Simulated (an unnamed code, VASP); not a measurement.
# VNO: VASP beside the unnamed code

```xyz
3
Lattice="3.1151 0.0025 0.0000 -0.0024 2.9950 0.0000 0.0000 0.0000 28.9423" Properties=species:S:1:pos:R:3 pbc="T T T"
V     0.5051    0.5029    8.4815
N     0.5038    2.0004    9.4131
O     2.0626    0.5041    7.5774
```

Alike in both runs: functional PBE; k mesh 10 × 10 × 1; occupations gaussian, width 0.02 eV; no spin polarisation.

The unnamed code relaxed the structure, and its values are those at the end. VASP's run is a single point on that final structure, the one shown.

|  | VASP | unnamed code |
| --- | --- | --- |
| version | VASP 6.6.1 | unnamed code |
| potentials or method | VASP PAW PBE potentials, release 64 (V_sv, N, O) | scalar-relativistic, plane waves, PAW |
| plane-wave cutoff (eV) | 520 | 420 |
| valence electrons in the cell | 24 | 24 |

```csv
,VASP,unnamed code,unnamed code less VASP
gap on the k mesh at the Fermi level (eV),0.83,0.85,+0.019
least direct gap on the mesh (eV),0.83,0.85,+0.019
rms of the force components (eV/Å),0.038,0.000,-0.0380
```

The unnamed code's warnings: near symmetry operations not taken, structure snapped to symmetry, xc potential rough in thin density.

Time and hardware:

- unnamed code: 6.4 min of wall time on 1 thread of an Intel Xeon at 2.5 GHz (Skylake/Cascade Lake), started by `dft run input.yaml --threads 1 --pin off --max-ram 2560MiB --backend cpu --events-out ev --progress --plain --runs-dir out`.

Each time is that of a single run on a host shared with other jobs, which can slow it. The unnamed code's time covers its whole relaxation, of 6 steps. The unnamed code was a development build.
